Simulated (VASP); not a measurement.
# LiNbO3 (R-3c) in VASP: further runs

Runs on LiNbO3. Level: PBE. Tasks: single point.

Program: VASP 6.6.1. These are calculated values, not measurements. Logs are shortened: lines on timing, memory, paths and dates and some standing lists are left out, and cuts for length are marked.

### Step 1. The cell of the first run

Symmetry: R-3c, No. 167, trigonal system. Conventional cell: a = 5.138 Å, b = 5.138 Å, c = 13.499 Å, α = 90.00°, β = 90.00°, γ = 120.00°. Within 2.6 Å of Li (site symmetry 32) lie 3 O at 1.92 Å. Within 2.6 Å of Nb (site symmetry -3) lie 6 O at 1.97 Å. O (site symmetry 2) has 1 Li at 1.92 Å and 2 Nb at 1.97 Å within 2.6 Å.

### Step 2. Single point, PBE

File INCAR:

```
SYSTEM = LiNbO3
PREC     = Accurate       ! precision mode
ENCUT    = 750            ! plane-wave cutoff, eV
EDIFF    = 1E-6           ! SCF threshold, eV
ISMEAR   = 0              ! smearing method
SIGMA    = 0.05           ! smearing width, eV
LREAL    = .False.        ! projectors in reciprocal space
LASPH    = .True.         ! aspherical terms in the spheres
NELM     = 120            ! most SCF steps
ALGO     = Normal         ! electronic algorithm
ISIF     = 2              ! what is computed and relaxed
LWAVE    = .False.        ! write WAVECAR
LCHARG   = .False.        ! write CHGCAR
GGA      = PE             ! functional
NELECT   = 67.5         
NBANDS   = 45             ! bands
GGA_COMPAT= .False.
```

File KPOINTS:

```
regular mesh
0
Gamma
  6 6 6
  0 0 0
```

File POSCAR:

```
LiNbO3
1.0
   -2.5689000000      4.4494653195      0.0000000000
   -5.1378000000      0.0000000000      0.0000000000
   -2.5689000000      1.4831551065      4.4995666667
Li Nb O
2 2 6
Direct
    0.7500000000      0.7500000000      0.7500000000
    0.2500000000      0.2500000000      0.2500000000
    0.0000000000      0.0000000000      0.0000000000
    0.5000000000      0.5000000000      0.5000000000
    0.2500000000      0.8756500000      0.2500000000
    0.6243500000      0.2500000000      0.2500000000
    0.8756500000      0.6243500000      0.2500000000
    0.3756500000      0.7500000000      0.7500000000
    0.7500000000      0.1243500000      0.7500000000
    0.1243500000      0.3756500000      0.7500000000
```

Potentials or basis: VASP PAW PBE potentials, release 64 (Li_sv, Nb_sv, O).

Command:

```console
cat potpaw_PBE.64/Li_sv/POTCAR potpaw_PBE.64/Nb_sv/POTCAR potpaw_PBE.64/O/POTCAR > POTCAR
mpirun -np 1 vasp_std > vasp.out
```

OUTCAR:

```text
SYSTEM = LiNbO3
   PREC = Accurate
   ENCUT = 750
   EDIFF = 1E-6
   ISMEAR = 0
   LREAL = .False.
   LASPH = .True.
   NELM = 120
   ISIF = 2
   GGA = PE
   NELECT = 67.5

 ion  position               nearest neighbor table
   1  0.750  0.750  0.750-   8 1.92  10 1.92   9 1.92
   2  0.250  0.250  0.250-   6 1.92   7 1.92   5 1.92
   3  0.000  0.000  0.000-   5 1.97   9 1.97   8 1.97   6 1.97   7 1.97  10 1.97
   4  0.500  0.500  0.500-   5 1.97   9 1.97   7 1.97  10 1.97   6 1.97   8 1.97
   5  0.250  0.876  0.250-   2 1.92   3 1.97   4 1.97
   6  0.624  0.250  0.250-   2 1.92   3 1.97   4 1.97
   7  0.876  0.624  0.250-   2 1.92   4 1.97   3 1.97
   8  0.376  0.750  0.750-   1 1.92   3 1.97   4 1.97
   9  0.750  0.124  0.750-   1 1.92   3 1.97   4 1.97
  10  0.124  0.376  0.750-   1 1.92   4 1.97   3 1.97

  LATTYP: Found a trigonal (rhomboedric) cell.
 ALAT       =     5.3893502825
 COS(alpha) =     0.5455861393

  Lattice vectors:

 A1 = (   0.0000000000,  -2.9663102130,   4.4995666667)
 A2 = (   2.5689000000,   1.4831551065,   4.4995666667)
 A3 = (  -2.5689000000,   1.4831551065,   4.4995666667)

Analysis of symmetry for initial positions (statically):
=====================================================================
 Subroutine PRICEL returns:
 Original cell was already a primitive cell.

 Routine SETGRP: Setting up the symmetry group for a
 trigonal (rhombohedral) supercell.

 Subroutine GETGRP returns: Found 12 space group operations
 (whereof  6 operations were pure point group operations)
 out of a pool of 12 trial point group operations.

The static configuration has the point symmetry S_6 .
 The point group associated with its full space group is D_3d.

Analysis of symmetry for dynamics (positions and initial velocities):
=====================================================================
 Subroutine PRICEL returns:
 Original cell was already a primitive cell.

 Routine SETGRP: Setting up the symmetry group for a
 trigonal (rhombohedral) supercell.

 Subroutine GETGRP returns: Found 12 space group operations
 (whereof  6 operations were pure point group operations)
 out of a pool of 12 trial point group operations.

The dynamic configuration has the point symmetry S_6 .
 The point group associated with its full space group is D_3d.

 Subroutine INISYM returns: Found 12 space group operations
 (whereof  6 operations are pure point group operations),
 and found     1 'primitive' translations

----------------------------------------------------------------------------------------

                                     Primitive cell

  volume of cell :     102.8622

  direct lattice vectors                    reciprocal lattice vectors
    -2.568900000  4.449465319  0.000000000     0.000000000  0.224746105 -0.074081208
    -5.137800000  0.000000000  0.000000000    -0.194635836 -0.112373053 -0.074081208
    -2.568900000  1.483155106  4.499566667     0.000000000  0.000000000  0.222243623

  length of vectors
     5.137800000  5.137800000  5.389350283     0.236640734  0.236640734  0.222243623

  position of ions in fractional coordinates (direct lattice)
     0.750000000  0.750000000  0.750000000
     0.250000000  0.250000000  0.250000000
     0.000000000  0.000000000  0.000000000
     0.500000000  0.500000000  0.500000000
     0.250000000  0.875650000  0.250000000
     0.624350000  0.250000000  0.250000000
     0.875650000  0.624350000  0.250000000
     0.375650000  0.750000000  0.750000000
     0.750000000  0.124350000  0.750000000
     0.124350000  0.375650000  0.750000000

  ion indices of the primitive-cell ions
   primitive index   ion index
                 1           1
                 2           2
                 3           3
                 4           4
                 5           5
                 6           6
                 7           7
                 8           8
                 9           9
                10          10

----------------------------------------------------------------------------------------

 KPOINTS: regular mesh

Automatic generation of k-mesh.
 Grid dimensions read from file:
 generate k-points for:    6    6    6

 Generating k-lattice:

  Cartesian coordinates                     Fractional coordinates (reciprocal lattice)
     0.000000000  0.037457684 -0.012346868     0.166666667  0.000000000  0.000000000
    -0.032439306 -0.018728842 -0.012346868     0.000000000  0.166666667 -0.000000000
     0.000000000  0.000000000  0.037040604     0.000000000  0.000000000  0.166666667

  Length of vectors
     0.039440122  0.039440122  0.037040604

  Shift w.r.t. Gamma in fractional coordinates (k-lattice)
     0.000000000  0.000000000  0.000000000

 Subroutine IBZKPT returns following result:
 ===========================================

 Found     32 irreducible k-points:

 Following reciprocal coordinates:
            Coordinates               Weight
  0.000000  0.000000  0.000000      1.000000
  0.166667  0.000000 -0.000000      6.000000
  0.333333  0.000000 -0.000000      6.000000
  0.500000  0.000000  0.000000      3.000000
  0.166667  0.166667 -0.000000      6.000000
  0.333333  0.166667 -0.000000     12.000000
[... 16 lines left out ...]
 -0.166667  0.500000  0.166667     12.000000
 -0.333333 -0.333333  0.166667      6.000000
 [... further k-points ...]
   k-points           NKPTS =     32   k-points in BZ     NKDIM =     32   number of bands    NBANDS=     45
   number of dos      NEDOS =    301   number of ions     NIONS =     10
   total plane-waves  NPLWV = 110592
   dimension x,y,z NGX =    48 NGY =   48 NGZ =   48
   dimension x,y,z NGXF=    96 NGYF=   96 NGZF=   96
   ions per type =               2   2   6
   NGX,Y,Z   is equivalent  to a cutoff of  15.53, 15.53, 14.81 a.u.
   NGXF,Y,Z  is equivalent  to a cutoff of  31.06, 31.06, 29.61 a.u.
 SYSTEM =  LiNbO3
   PREC   = accura    normal or accurate (medium, high low for compatibility)
   ISTART =      0    job   : 0-new  1-cont  2-samecut
   ICHARG =      2    charge: 1-file 2-atom 10-const
   ISPIN  =      1    spin polarized calculation?
   LNONCOLLINEAR =      F non collinear calculations
   LSORBIT =      F    spin-orbit coupling
   LASPH  =      T    aspherical Exc in radial PAW
   ENCUT  =  750.0 eV  55.12 Ry    7.42 a.u.  11.47 11.47 12.03*2*pi/ulx,y,z
   NELM   =    120;   NELMIN=  2; NELMDL= -5     # of ELM steps
   EDIFF  = 0.1E-05   stopping-criterion for ELM
   LREAL  =      F    real-space projection
   EDIFFG = 0.1E-04   stopping-criterion for IOM
   NSW    =      0    number of steps for IOM
   IBRION =     -1    ionic relax: 0-MD 1-quasi-New 2-CG
   NFREE  =      0    steps in history (QN), initial steepest desc. (CG)
   ISIF   =      2    stress and relaxation
   ISYM   =      2    0-nonsym 1-usesym 2-fastsym
   POTIM  = 0.5000    time-step for ionic-motion
   TEBEG  =    0.0;   TEEND  =   0.0 temperature during run
   PSTRESS=    0.0 pullay stress
   NELECT =      67.5000    total number of electrons
   NUPDOWN=      -1.0000    fix difference up-down
   EMIN   =  10.00;   EMAX   =-10.00  energy-range for DOS
   EFERMI =   0.00;   METHOD = LEGACY
   ISMEAR =     0;   SIGMA  =   0.05  broadening in eV -4-tet -1-fermi 0-gaus
   EFERMI_NEDOS =   21; number of points for ismear=-14 and -15
   IALGO  =     38    algorithm
   IMIX   =      4    mixing-type and parameters
     AMIX     =   0.40;   BMIX     =  1.00
     AMIX_MAG =   1.60;   BMIX_MAG =  1.00
  volume/ion in A,a.u.               =      10.29        69.41
  Fermi-wavevector in a.u.,A,eV,Ry     =   1.422626  2.688374 27.536365  2.023866
  Thomas-Fermi vector in A             =   2.543310
   LORBIT       =      0    0 simple, 1 ext, 2 COOP (PROOUT), +10 PAW based schemes
   GGA     = PE    functional components
   LHFCALC =     F    Hartree Fock is set to
   AEXX    =    0.0000 exact exchange contribution
   IVDW    =     0    specifies the selected vdW correction
   LEPSILON=     F    determine dielectric tensor
   LRPA    =     F    only Hartree local field effects (RPA)
 non-spin polarized calculation
 Gauss-broadening in eV      SIGMA  =   0.05
  energy-cutoff  :      750.00
  volume of cell :      102.86
 maximum number of plane-waves:      4822
 NGX is ok and might be reduce to    48

 number of electron      67.5000009 magnetization

 Free energy of the ion-electron system (eV)
  ---------------------------------------------------
  ext. energy  EPLUGINS =         0.00000000
  ---------------------------------------------------
  free energy    TOTEN  =       -81.56721929 eV

  energy without entropy =      -81.55497210  energy(sigma->0) =      -81.56109569

 E-fermi :   3.7774     XC(G=0): -10.9106

 val. band max:        3.7701888976   @ k =  -0.3333   0.1667   0.0000
 cond. band min:       3.7805786153   @ k =   0.1667   0.1667  -0.0000
 fundamental gap:      0.0103897176
 Fermi energy:         3.7773769223

 k-point     1 :       0.0000    0.0000    0.0000
  band No.  band energies     occupation
      1     -50.3796      2.00000
      2     -50.3610      2.00000
      3     -38.4656      2.00000
      4     -38.4632      2.00000
      5     -26.6578      2.00000
      6     -26.6578      2.00000
[... 37 lines left out ...]
     44      15.2368      0.00000
     45      15.4051      0.00000

 k-point     2 :       0.1667    0.0000   -0.0000
  band No.  band energies     occupation
      1     -50.3783      2.00000
      2     -50.3623      2.00000
      3     -38.4655      2.00000
      4     -38.4633      2.00000
      5     -26.6460      2.00000
      6     -26.6453      2.00000
[... 37 lines left out ...]
     44      14.8522      0.00000
     45      14.9973      0.00000

 k-point     3 :       0.3333    0.0000   -0.0000
  band No.  band energies     occupation
      1     -50.3749      2.00000
      2     -50.3656      2.00000
      3     -38.4651      2.00000
      4     -38.4638      2.00000
      5     -26.6128      2.00000
      6     -26.6107      2.00000
[... 37 lines left out ...]
     44      14.0810      0.00000
     45      14.4310      0.00000

 k-point     4 :       0.5000    0.0000    0.0000
  band No.  band energies     occupation
      1     -50.3703      2.00000
      2     -50.3703      2.00000
      3     -38.4644      2.00000
      4     -38.4644      2.00000
      5     -26.5650      2.00000
      6     -26.5650      2.00000
[... 901 lines left out ...]
     44      14.2131      0.00000
     45      14.5144      0.00000

 k-point    23 :      -0.1667    0.5000    0.1667
  band No.  band energies     occupation
      1     -50.3702      2.00000
      2     -50.3702      2.00000
      3     -38.4645      2.00000
      4     -38.4644      2.00000
      5     -26.6556      2.00000
      6     -26.6554      2.00000
[... 37 lines left out ...]
     44      13.7784      0.00000
     45      14.3257      0.00000

 k-point    24 :      -0.3333   -0.3333    0.1667
  band No.  band energies     occupation
      1     -50.3729      2.00000
      2     -50.3676      2.00000
      3     -38.4648      2.00000
      4     -38.4640      2.00000
      5     -26.6604      2.00000
      6     -26.6553      2.00000
[... 37 lines left out ...]
     44      14.1555      0.00000
     45      14.4170      0.00000

 [... further k-points ...]

------------------------ aborting loop because EDIFF is reached ----------------------------------------

  FORCE on cell =-STRESS in cart. coord.  units (eV):
  Direction    XX          YY          ZZ          XY          YZ          ZX
  --------------------------------------------------------------------------------------
  -------------------------------------------------------------------------------------
  Total        1.4932222      1.4932222      1.5965353      0.0000000      0.0000000      0.0000000
  in kB       23.2583724     23.2583724     24.8675732      0.0000000      0.0000000      0.0000000
  external PRESSURE =      23.7947727 kB  Pullay stress =       0.0000000 kB

 VOLUME and BASIS-vectors are now :
 -----------------------------------------------------------------------------
  energy-cutoff  :      750.00
  volume of cell :      102.86
      direct lattice vectors                 reciprocal lattice vectors
    -2.568900000  4.449465319  0.000000000     0.000000000  0.224746105 -0.074081208
    -5.137800000  0.000000000  0.000000000    -0.194635836 -0.112373053 -0.074081208
    -2.568900000  1.483155106  4.499566667     0.000000000  0.000000000  0.222243623

 POSITION                                       TOTAL-FORCE (eV/Angst)
 -----------------------------------------------------------------------------------
     -7.70670      4.44947      3.37468        -0.000000      0.000000      0.000000
     -2.56890      1.48316      1.12489        -0.000000      0.000000      0.000000
      0.00000      0.00000      0.00000        -0.000000      0.000000      0.000000
     -5.13780      2.96631      2.24978        -0.000000      0.000000      0.000000
     -5.78336      1.48316      1.12489        -0.069660      0.000000      0.000000
     -3.53057      3.14881      1.12489         0.034830     -0.060327      0.000000
     -6.09947      4.26696      1.12489         0.034830      0.060327     -0.000000
     -6.74503      2.78381      3.37468        -0.034830      0.060327     -0.000000
     -4.49224      4.44947      3.37468         0.069660      0.000000     -0.000000
     -4.17613      1.66566      3.37468        -0.034830     -0.060327      0.000000
 -----------------------------------------------------------------------------------
    total drift:                               -0.000000      0.000000      0.000000

  FREE ENERGIE OF THE ION-ELECTRON SYSTEM (eV)
  ---------------------------------------------------
  free  energy   TOTEN  =       -81.5672192880 eV

  energy  without entropy=      -81.5549721006  energy(sigma->0) =      -81.56109569
```

Run time: 11 min. Hardware: 1 thread of Oxide Virtual Turin-like, shared host; peak memory 0.4 GiB.

Results:

* Free energy: -81.5672 eV
* Largest force: 0.070 eV/Å

Forces on the atoms (eV/Å):
```
Li   0.000  0.000  0.000
Li   0.000  0.000  0.000
Nb   0.000  0.000  0.000
Nb   0.000  0.000  0.000
O   -0.070  0.000  0.000
O    0.035 -0.060  0.000
O    0.035  0.060  0.000
O   -0.035  0.060  0.000
O    0.070  0.000  0.000
O   -0.035 -0.060  0.000
```

Caveat: the cell carries a net charge on a neutralising background, which shifts energy and pressure; the cell is charged against a uniform background, so pressure and absolute levels hang on convention.

### Step 3. Single point, PBE

File INCAR:

```
PREC = Accurate ; ENCUT = 750
EDIFF = 1E-6 ; ISMEAR = 0
SIGMA = 0.05 ; LREAL = F
LASPH = T ; NELM = 120
ALGO = Normal ; ISIF = 2
LWAVE = F ; LCHARG = F
GGA = PE ; NBANDS = 45
NELECT = 68.5 ; GGA_COMPAT = F
```

File KPOINTS:

```
Automatic mesh
0
Gamma
  6 6 6
```

POSCAR is that of step 2.

Potentials or basis: VASP PAW PBE potentials, release 64 (Li_sv, Nb_sv, O).

Command:

```console
cat potpaw_PBE.64/Li_sv/POTCAR potpaw_PBE.64/Nb_sv/POTCAR potpaw_PBE.64/O/POTCAR > POTCAR
mpirun -np 1 vasp_std > vasp.out
```

Wall time 10 min (1 thread of Oxide Virtual Turin-like, shared host); peak memory 0.39 GiB.

The run converged. Its results:

- Free energy: -76.0988 eV
- Largest force: 0.224 eV/Å

Forces on the atoms (eV/Å):
```
Li   0.000  0.000  0.000
Li   0.000  0.000  0.000
Nb   0.000  0.000  0.000
Nb   0.000  0.000  0.000
O   -0.224  0.000  0.000
O    0.112 -0.194  0.000
O    0.112  0.194  0.000
O   -0.112  0.194  0.000
O    0.224  0.000  0.000
O   -0.112 -0.194  0.000
```

Levels at points of the mesh, in eV from the Fermi level:
```
           k point  band 30  band 31  band 32  band 33  band 34  band 35  band 36  band 37  band 38  band 39
(0.00, 0.00, 0.00)    -3.62    -3.62    -3.49    -3.49    -3.26    -0.31    -0.31    -0.19     1.81     1.81
(0.50, 0.00, 0.00)    -3.81    -3.58    -3.58    -3.51    -3.51     1.24     1.24     1.30     1.30     1.48
(0.50, 0.50, 0.00)    -4.33    -4.12    -3.71    -3.63    -3.53    -0.36     0.63     1.02     1.45     2.18
(0.00, 0.00, 0.50)    -3.90    -3.62    -3.62    -3.62    -3.62     1.23     1.23     1.59     1.59     1.59
```

Caveat: the cell carries a net charge on a neutralising background, which shifts energy and pressure; the cell is charged against a uniform background, so pressure and absolute levels hang on convention.
